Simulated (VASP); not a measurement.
# HgTe (F-43m) in VASP: a series of runs

Runs on HgTe. Level: PBE. Tasks: single point.

All numbers are computed with VASP 6.6.1; they aren't measurements. Logs are shortened: lines on timing, memory, paths and dates and some standing lists are left out, and cuts for length are marked.

## (1) The cell of the first run

It takes space group F-43m (No. 216, cubic). Conventional cell: a = 6.440 Å, b = 6.440 Å, c = 6.440 Å, α = 90.00°, β = 90.00°, γ = 90.00°. Within 3.7 Å of Te (site symmetry -43m) lie 4 Hg at 2.79 Å. Hg (site symmetry -43m) has 4 Te at 2.79 Å within 3.7 Å.

## (2) Single point, PBE

Contents of INCAR:

```
SYSTEM = HgTe
PREC = Accurate
ENCUT = 500
EDIFF = 1E-6
ISMEAR = -1
SIGMA = 0.02
LREAL = .False.
LASPH = .True.
NELM = 120
ALGO = Normal
ISIF = 2
LWAVE = .False.
LCHARG = .True.
GGA = PE
LELF = .True.
LVHAR = .True.
NBANDS = 16
GGA_COMPAT = .False.
```

Contents of KPOINTS:

```
Automatic mesh
0
Gamma
  6 6 6
  0 0 0
```

Contents of POSCAR:

```
HgTe
1.0
    0.0000000000      3.2200000000      3.2200000000
    3.2200000000      0.0000000000      3.2200000000
    3.2200000000      3.2200000000      0.0000000000
Te Hg
1 1
Direct
    0.7500000000      0.7500000000      0.7500000000
    0.0000000000      0.0000000000      0.0000000000
```

Potentials or basis: VASP PAW PBE potentials, release 64 (Te, Hg).

Launch:

```console
$ cat potpaw_PBE.64/Te/POTCAR potpaw_PBE.64/Hg/POTCAR > POTCAR
$ mpirun -np 1 vasp_std > vasp.out
```

OUTCAR:

```text
SYSTEM = HgTe
   PREC = Accurate
   ENCUT = 500
   EDIFF = 1E-6
   ISMEAR = -1
   LREAL = .False.
   LASPH = .True.
   NELM = 120
   ISIF = 2
   GGA = PE

 ion  position               nearest neighbor table
   1  0.750  0.750  0.750-   2 2.79   2 2.79   2 2.79   2 2.79
   2  0.000  0.000  0.000-   1 2.79   1 2.79   1 2.79   1 2.79

  LATTYP: Found a face centered cubic cell.
 ALAT       =     6.4400000000

  Lattice vectors:

 A1 = (   0.0000000000,   3.2200000000,   3.2200000000)
 A2 = (   3.2200000000,   0.0000000000,   3.2200000000)
 A3 = (   3.2200000000,   3.2200000000,   0.0000000000)

Analysis of symmetry for initial positions (statically):
=====================================================================
 Subroutine PRICEL returns:
 Original cell was already a primitive cell.

 Routine SETGRP: Setting up the symmetry group for a
 face centered cubic supercell.

 Subroutine GETGRP returns: Found 24 space group operations
 (whereof 24 operations were pure point group operations)
 out of a pool of 48 trial point group operations.

The static configuration has the point symmetry T_d .

Analysis of symmetry for dynamics (positions and initial velocities):
=====================================================================
 Subroutine PRICEL returns:
 Original cell was already a primitive cell.

 Routine SETGRP: Setting up the symmetry group for a
 face centered cubic supercell.

 Subroutine GETGRP returns: Found 24 space group operations
 (whereof 24 operations were pure point group operations)
 out of a pool of 48 trial point group operations.

The dynamic configuration has the point symmetry T_d .

 Subroutine INISYM returns: Found 24 space group operations
 (whereof 24 operations are pure point group operations),
 and found     1 'primitive' translations

----------------------------------------------------------------------------------------

                                     Primitive cell

  volume of cell :      66.7725

  direct lattice vectors                    reciprocal lattice vectors
     0.000000000  3.220000000  3.220000000    -0.155279503  0.155279503  0.155279503
     3.220000000  0.000000000  3.220000000     0.155279503 -0.155279503  0.155279503
     3.220000000  3.220000000  0.000000000     0.155279503  0.155279503 -0.155279503

  length of vectors
     4.553767671  4.553767671  4.553767671     0.268951989  0.268951989  0.268951989

  position of ions in fractional coordinates (direct lattice)
     0.750000000  0.750000000  0.750000000
     0.000000000  0.000000000  0.000000000

  ion indices of the primitive-cell ions
   primitive index   ion index
                 1           1
                 2           2

----------------------------------------------------------------------------------------

 KPOINTS: Automatic mesh

Automatic generation of k-mesh.
 Grid dimensions read from file:
 generate k-points for:    6    6    6

 Generating k-lattice:

  Cartesian coordinates                     Fractional coordinates (reciprocal lattice)
    -0.025879917  0.025879917  0.025879917     0.166666667  0.000000000  0.000000000
     0.025879917 -0.025879917  0.025879917     0.000000000  0.166666667  0.000000000
     0.025879917  0.025879917 -0.025879917     0.000000000  0.000000000  0.166666667

  Length of vectors
     0.044825331  0.044825331  0.044825331

  Shift w.r.t. Gamma in fractional coordinates (k-lattice)
     0.000000000  0.000000000  0.000000000

 Subroutine IBZKPT returns following result:
 ===========================================

 Found     16 irreducible k-points:

 Following reciprocal coordinates:
            Coordinates               Weight
  0.000000  0.000000  0.000000      1.000000
  0.166667  0.000000  0.000000      8.000000
  0.333333  0.000000  0.000000      8.000000
  0.500000  0.000000  0.000000      4.000000
  0.166667  0.166667  0.000000      6.000000
  0.333333  0.166667  0.000000     24.000000
[... 8 lines left out ...]
 -0.333333  0.333333  0.166667     24.000000
 -0.333333  0.500000  0.166667     12.000000
   k-points           NKPTS =     16   k-points in BZ     NKDIM =     16   number of bands    NBANDS=     16
   number of dos      NEDOS =    301   number of ions     NIONS =      2
   total plane-waves  NPLWV =  46656
   dimension x,y,z NGX =    36 NGY =   36 NGZ =   36
   dimension x,y,z NGXF=    72 NGYF=   72 NGZF=   72
   ions per type =               1   1
   NGX,Y,Z   is equivalent  to a cutoff of  13.14, 13.14, 13.14 a.u.
   NGXF,Y,Z  is equivalent  to a cutoff of  26.29, 26.29, 26.29 a.u.
 SYSTEM =  HgTe
   PREC   = accura    normal or accurate (medium, high low for compatibility)
   ISTART =      0    job   : 0-new  1-cont  2-samecut
   ICHARG =      2    charge: 1-file 2-atom 10-const
   ISPIN  =      1    spin polarized calculation?
   LNONCOLLINEAR =      F non collinear calculations
   LSORBIT =      F    spin-orbit coupling
   LASPH  =      T    aspherical Exc in radial PAW
   ENCUT  =  500.0 eV  36.75 Ry    6.06 a.u.   8.30  8.30  8.30*2*pi/ulx,y,z
   NELM   =    120;   NELMIN=  2; NELMDL= -5     # of ELM steps
   EDIFF  = 0.1E-05   stopping-criterion for ELM
   LREAL  =      F    real-space projection
[... 7 lines left out ...]
   TEBEG  =    0.0;   TEEND  =   0.0 temperature during run
   PSTRESS=    0.0 pullay stress
   NELECT =      18.0000    total number of electrons
   NUPDOWN=      -1.0000    fix difference up-down
   EMIN   =  10.00;   EMAX   =-10.00  energy-range for DOS
   EFERMI =   0.00;   METHOD = LEGACY
   ISMEAR =    -1;   SIGMA  =   0.02  broadening in eV -4-tet -1-fermi 0-gaus
   EFERMI_NEDOS =   21; number of points for ismear=-14 and -15
   IALGO  =     38    algorithm
   IMIX   =      4    mixing-type and parameters
     AMIX     =   0.40;   BMIX     =  1.00
     AMIX_MAG =   1.60;   BMIX_MAG =  1.00
  volume/ion in A,a.u.               =      33.39       225.30
  Fermi-wavevector in a.u.,A,eV,Ry     =   1.057547  1.998475 15.216841  1.118406
  Thomas-Fermi vector in A             =   2.192824
   LORBIT       =      0    0 simple, 1 ext, 2 COOP (PROOUT), +10 PAW based schemes
   GGA     = PE    functional components
   LHFCALC =     F    Hartree Fock is set to
   AEXX    =    0.0000 exact exchange contribution
   IVDW    =     0    specifies the selected vdW correction
   LEPSILON=     F    determine dielectric tensor
   LRPA    =     F    only Hartree local field effects (RPA)
 non-spin polarized calculation
  energy-cutoff  :      500.00
  volume of cell :       66.77
 maximum number of plane-waves:      1711
 NGX is ok and might be reduce to    36

 number of electron      18.0000000 magnetization

 Free energy of the ion-electron system (eV)
  ---------------------------------------------------
  ext. energy  EPLUGINS =         0.00000000
  ---------------------------------------------------
  free energy    TOTEN  =        -3.55360225 eV

  energy without entropy =       -3.55324862  energy(sigma->0) =       -3.55342544

 E-fermi :   3.2359     XC(G=0):  -8.7921

 val. band max:        3.2220484649   @ k =   0.0000   0.0000   0.0000
 cond. band min:       3.9262748369   @ k =   0.5000   0.0000   0.0000
 fundamental gap:      0.7042263720
 Fermi energy:         3.2359114635

 k-point     1 :       0.0000    0.0000    0.0000
  band No.  band energies     occupation
      1      -8.8457      2.00000
      2      -4.2028      2.00000
      3      -4.2028      2.00000
      4      -4.2028      2.00000
      5      -3.6599      2.00000
      6      -3.6599      2.00000
[... 8 lines left out ...]
     15      12.7880      0.00000
     16      12.7880      0.00000

 k-point     2 :       0.1667    0.0000    0.0000
  band No.  band energies     occupation
      1      -8.7096      2.00000
      2      -4.1658      2.00000
      3      -4.1658      2.00000
      4      -4.1466      2.00000
      5      -3.6629      2.00000
      6      -3.6629      2.00000
[... 8 lines left out ...]
     15      11.7852      0.00000
     16      11.7852      0.00000

 k-point     3 :       0.3333    0.0000    0.0000
  band No.  band energies     occupation
      1      -8.4172      2.00000
      2      -4.1016      2.00000
      3      -4.1016      2.00000
      4      -3.8523      2.00000
      5      -3.6535      2.00000
      6      -3.6535      2.00000
[... 8 lines left out ...]
     15      12.1027      0.00000
     16      12.1027      0.00000

 k-point     4 :       0.5000    0.0000    0.0000
  band No.  band energies     occupation
      1      -8.2600      2.00000
      2      -4.0768      2.00000
      3      -4.0768      2.00000
      4      -3.6384      2.00000
      5      -3.6384      2.00000
      6      -3.3464      2.00000
[... 8 lines left out ...]
     15      13.2817      0.00000
     16      13.2817      0.00000

 k-point     5 :       0.1667    0.1667    0.0000
  band No.  band energies     occupation
      1      -8.6637      2.00000
      2      -4.1805      2.00000
      3      -4.1279      2.00000
      4      -4.1279      2.00000
      5      -3.6843      2.00000
      6      -3.6440      2.00000
[... 8 lines left out ...]
     15      11.7248      0.00000
     16      12.9213      0.00000

 k-point     6 :       0.3333    0.1667    0.0000
  band No.  band energies     occupation
      1      -8.4203      2.00000
      2      -4.1097      2.00000
      3      -4.0530      2.00000
      4      -3.9721      2.00000
      5      -3.6681      2.00000
      6      -3.6312      2.00000
[... 8 lines left out ...]
     15      12.6211      0.00000
     16      12.9317      0.00000

 k-point     7 :       0.5000    0.1667    0.0000
  band No.  band energies     occupation
      1      -8.2115      2.00000
      2      -4.0604      2.00000
      3      -4.0213      2.00000
      4      -3.7156      2.00000
      5      -3.6332      2.00000
      6      -3.3829      2.00000
[... 8 lines left out ...]
     15      12.8993      0.00000
     16      13.4039      0.00000

 k-point     8 :      -0.3333    0.1667    0.0000
  band No.  band energies     occupation
      1      -8.2645      2.00000
      2      -4.0564      2.00000
      3      -4.0507      2.00000
      4      -3.7086      2.00000
      5      -3.6679      2.00000
      6      -3.5446      2.00000
[... 8 lines left out ...]
     15      12.0890      0.00000
     16      13.3670      0.00000

 k-point     9 :      -0.1667    0.1667    0.0000
  band No.  band energies     occupation
      1      -8.5191      2.00000
      2      -4.1228      2.00000
      3      -4.1009      2.00000
      4      -4.0315      2.00000
      5      -3.6819      2.00000
      6      -3.6385      2.00000
[... 8 lines left out ...]
     15      12.1477      0.00000
     16      12.4176      0.00000

 k-point    10 :       0.3333    0.3333    0.0000
  band No.  band energies     occupation
      1      -8.2685      2.00000
      2      -4.0697      2.00000
      3      -3.9545      2.00000
      4      -3.9545      2.00000
      5      -3.6171      2.00000
      6      -3.6120      2.00000
[... 8 lines left out ...]
     15      13.2667      0.00000
     16      14.8940      0.00000

 k-point    11 :       0.5000    0.3333    0.0000
  band No.  band energies     occupation
      1      -8.1088      2.00000
      2      -4.0192      2.00000
      3      -3.9075      2.00000
      4      -3.8436      2.00000
      5      -3.6143      2.00000
      6      -3.3145      2.00000
[... 8 lines left out ...]
     15      13.6399      0.00000
     16      14.6155      0.00000

 k-point    12 :      -0.3333    0.3333    0.0000
  band No.  band energies     occupation
      1      -8.1083      2.00000
      2      -4.0198      2.00000
      3      -3.9520      2.00000
      4      -3.7218      2.00000
      5      -3.6519      2.00000
      6      -3.2101      2.00000
[... 8 lines left out ...]
     15      12.2795      0.00000
     16      15.0399      0.00000

 k-point    13 :       0.5000    0.5000    0.0000
  band No.  band energies     occupation
      1      -8.0542      2.00000
      2      -4.0268      2.00000
      3      -3.8524      2.00000
      4      -3.8524      2.00000
      5      -3.5958      2.00000
      6      -3.1921      2.00000
[... 8 lines left out ...]
     15      13.5072      0.00000
     16      14.7001      0.00000

 k-point    14 :       0.5000    0.3333    0.1667
  band No.  band energies     occupation
      1      -8.2148      2.00000
      2      -4.0301      2.00000
      3      -4.0001      2.00000
      4      -3.8199      2.00000
      5      -3.6357      2.00000
      6      -3.5129      2.00000
[... 8 lines left out ...]
     15      13.4966      0.00000
     16      14.3288      0.00000

 k-point    15 :      -0.3333    0.3333    0.1667
  band No.  band energies     occupation
      1      -8.1083      2.00000
      2      -4.0050      2.00000
      3      -3.9670      2.00000
      4      -3.7113      2.00000
      5      -3.6714      2.00000
      6      -3.1853      2.00000
[... 8 lines left out ...]
     15      13.5964      0.00000
     16      14.2603      0.00000

 k-point    16 :      -0.3333    0.5000    0.1667
  band No.  band energies     occupation
      1      -8.0553      2.00000
      2      -3.9862      2.00000
      3      -3.9099      2.00000
      4      -3.7842      2.00000
      5      -3.6428      2.00000
      6      -3.0620      2.00000
[... 8 lines left out ...]
     15      14.1217      0.00000
     16      14.4123      0.00000

------------------------ aborting loop because EDIFF is reached ----------------------------------------

  FORCE on cell =-STRESS in cart. coord.  units (eV):
  Direction    XX          YY          ZZ          XY          YZ          ZX
  --------------------------------------------------------------------------------------
  -------------------------------------------------------------------------------------
  Total        1.8309399      1.8309399      1.8309399      0.0000000     -0.0000000      0.0000000
  in kB       43.9326161     43.9326161     43.9326161      0.0000000     -0.0000000      0.0000000
  external PRESSURE =      43.9326161 kB  Pullay stress =       0.0000000 kB

 VOLUME and BASIS-vectors are now :
 -----------------------------------------------------------------------------
  energy-cutoff  :      500.00
  volume of cell :       66.77
      direct lattice vectors                 reciprocal lattice vectors
     0.000000000  3.220000000  3.220000000    -0.155279503  0.155279503  0.155279503
     3.220000000  0.000000000  3.220000000     0.155279503 -0.155279503  0.155279503
     3.220000000  3.220000000  0.000000000     0.155279503  0.155279503 -0.155279503

 POSITION                                       TOTAL-FORCE (eV/Angst)
 -----------------------------------------------------------------------------------
      4.83000      4.83000      4.83000         0.000000     -0.000000     -0.000000
      0.00000      0.00000      0.00000        -0.000000      0.000000      0.000000
 -----------------------------------------------------------------------------------
    total drift:                                0.000000      0.000000      0.000000

  FREE ENERGIE OF THE ION-ELECTRON SYSTEM (eV)
  ---------------------------------------------------
  free  energy   TOTEN  =        -3.5536022517 eV

  energy  without entropy=       -3.5532486246  energy(sigma->0) =       -3.55342544
```

Run time: 18 s. Hardware: 1 thread of Intel Xeon 8481C, shared host; peak memory 0.2 GiB.

What came out:

```
Free energy            : -3.5536 eV
Pressure               : 4.4 GPa
Band gap on the k mesh : zero (filled and empty bands touch)
```

Levels at points of the mesh, in eV from the Fermi level:
| k point | band 5 | band 6 | band 7 | band 8 | band 9 | band 10 | band 11 | band 12 | band 13 | band 14 |
| --- | --- | --- | --- | --- | --- | --- | --- | --- | --- | --- |
| (0.00, 0.00, 0.00) | -6.90 | -6.90 | -0.71 | -0.01 | -0.01 | -0.01 | 4.19 | 4.19 | 4.19 | 6.46 |
| (0.50, 0.00, 0.00) | -6.87 | -6.58 | -5.58 | -1.02 | -1.02 | 0.69 | 5.00 | 5.00 | 6.85 | 7.92 |
| (0.50, 0.50, 0.00) | -6.83 | -6.43 | -5.52 | -2.34 | -2.34 | 1.88 | 2.44 | 8.25 | 8.89 | 8.89 |

Caveat: the cell stands under pressure; semilocal functionals underestimate gaps, and a narrow one can read as zero; spin-orbit coupling is left out, which moves the levels of the heavy elements.

## (3) Single point, PBE

Contents of INCAR:

```
SYSTEM = HgTe
PREC = Accurate
ENCUT = 500
EDIFF = 1E-6
ISMEAR = 0
SIGMA = 0.01
LREAL = .FALSE.
LASPH = .TRUE.
NELM = 120
ALGO = Normal
ISIF = 2
LWAVE = .FALSE.
LCHARG = .TRUE.
GGA = PE
LELF = .TRUE.
LVHAR = .TRUE.
NBANDS = 16
GGA_COMPAT = .FALSE.
```

Contents of KPOINTS:

```
regular mesh
0
G
  6 6 6
  0 0 0
```

POSCAR is that of step 2.

Potentials or basis: VASP PAW PBE potentials, release 64 (Te, Hg).

Launch:

```console
$ cat potpaw_PBE.64/Te/POTCAR potpaw_PBE.64/Hg/POTCAR > POTCAR
$ mpirun -np 1 vasp_std > vasp.out
```

Run time: 13 s. Hardware: 1 thread of Intel Xeon 8481C, shared host; peak memory 0.21 GiB.

It converged, with:

- Free energy: -3.5533 eV
- Pressure: 4.4 GPa
- Band gap on the k mesh: zero (filled and empty bands touch)

Levels at points of the mesh, in eV from the Fermi level:
```
           k point  band 6  band 7  band 8  band 9  band 10  band 11  band 12  band 13
(0.00, 0.00, 0.00)   -6.88   -0.70    0.00    0.00     0.00     4.20     4.20     4.20
(0.50, 0.00, 0.00)   -6.57   -5.57   -1.01   -1.01     0.70     5.01     5.01     6.86
(0.50, 0.50, 0.00)   -6.42   -5.50   -2.33   -2.33     1.89     2.45     8.26     8.90
```

Caveat: the cell stands under pressure; semilocal functionals underestimate gaps, and a narrow one can read as zero; spin-orbit coupling is left out, which moves the levels of the heavy elements.

## (4) Single point, PBE

Contents of INCAR:

```
SYSTEM = HgTe
PREC     = Accurate       ! precision mode
ENCUT    = 500            ! plane-wave cutoff, eV
EDIFF    = 1E-6           ! SCF threshold, eV
ISMEAR   = -1             ! smearing method
SIGMA    = 0.003          ! smearing width, eV
LREAL    = .FALSE.        ! projectors in reciprocal space
LASPH    = .TRUE.         ! aspherical terms in the spheres
NELM     = 120            ! most SCF steps
ALGO     = Normal         ! electronic algorithm
ISIF     = 2              ! what is computed and relaxed
LWAVE    = .FALSE.        ! write WAVECAR
LCHARG   = .TRUE.         ! write CHGCAR
GGA      = PE             ! functional
LELF     = .TRUE.         ! ELF
LVHAR    = .TRUE.       
NBANDS   = 16             ! bands
GGA_COMPAT= .FALSE.
```

Contents of KPOINTS:

```
Automatic mesh
0
G
  6 6 6
  0 0 0
```

POSCAR is that of step 3.

Launch:

```console
$ cat potpaw_PBE.64/Te/POTCAR potpaw_PBE.64/Hg/POTCAR > POTCAR
$ mpirun -np 1 vasp_std > vasp.out
```

It took 17 s on 1 thread of Intel Xeon 8481C, shared host; peak memory 0.2 GiB.

The run converged. Its results:

- Free energy: -3.5533 eV
- Pressure: 4.4 GPa
- Band gap on the k mesh: zero (filled and empty bands touch)

Levels at points of the mesh, in eV from the Fermi level:
```csv
k point,band 5,band 6,band 7,band 8,band 9,band 10,band 11,band 12,band 13,band 14
"(0.00, 0.00, 0.00)",-6.88,-6.88,-0.70,0.00,0.00,0.00,4.20,4.20,4.20,6.47
"(0.50, 0.00, 0.00)",-6.86,-6.57,-5.57,-1.01,-1.01,0.70,5.01,5.01,6.86,7.93
"(0.50, 0.50, 0.00)",-6.82,-6.42,-5.50,-2.33,-2.33,1.89,2.45,8.26,8.90,8.90
```

Caveat: the cell stands under pressure; semilocal functionals underestimate gaps, and a narrow one can read as zero; spin-orbit coupling is left out, which moves the levels of the heavy elements.

(Part 1 of 2 ends here.)

The gap in the log of VASP goes by the Fermi energy; the results here count the filled bands.